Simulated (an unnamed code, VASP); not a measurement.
## Two plane-wave programs on Al2P3

```xyz
10
Lattice="6.9214 0.0000 0.0000 0.0000 6.9214 0.0000 0.0000 0.0000 3.6545" Properties=species:S:1:pos:R:3 pbc="T T T"
Al    2.6488    6.1095    0.0000
Al    0.8119    2.6488    0.0000
Al    4.2726    0.8119    0.0000
Al    6.1095    4.2726    0.0000
P     0.0000    0.0000    0.0000
P     3.4607    3.4607    0.0000
P     1.2237    4.6844    1.8272
P     2.2370    1.2237    1.8272
P     5.6977    2.2370    1.8272
P     4.6844    5.6977    1.8272
```

Alike in both runs: task relaxation of cell and atoms; functional PBE; k mesh 4 × 4 × 6; occupations gaussian, width 0.1 eV; no spin polarisation.

|  | VASP | unnamed code |
| --- | --- | --- |
| version | VASP 6.6.1 | unnamed code |
| potentials or method | VASP PAW PBE potentials, release 64 (Al, P) | scalar-relativistic, plane waves, PAW |
| plane-wave cutoff (eV) | 600 | 420 |
| valence electrons in the cell | 42 | 42 |

```tsv
	VASP	unnamed code	unnamed code less VASP
gap on the k mesh at the Fermi level, each at its own relaxed structure (eV)	none	none	-
relaxed volume (Å³/atom)	15.56	15.60	+0.042
relaxed length of the cell vector where the two differ most in proportion (Å)	6.793	6.801	+0.0076
```

A gap of «none» marks a metal or a gap that the smearing closes.

Time and hardware:

- unnamed code: 32 s of wall time on 1 thread of an Intel Xeon 6975P-C (Granite Rapids), started by `dft run input.yaml --threads 1 --pin off --max-ram 2560MiB --backend cpu --events-out ev --progress --plain --runs-dir out`.

Each run was timed once on a shared host, so it is rough. The unnamed code's time covers its whole relaxation, of 7 steps. The unnamed code was a development build.
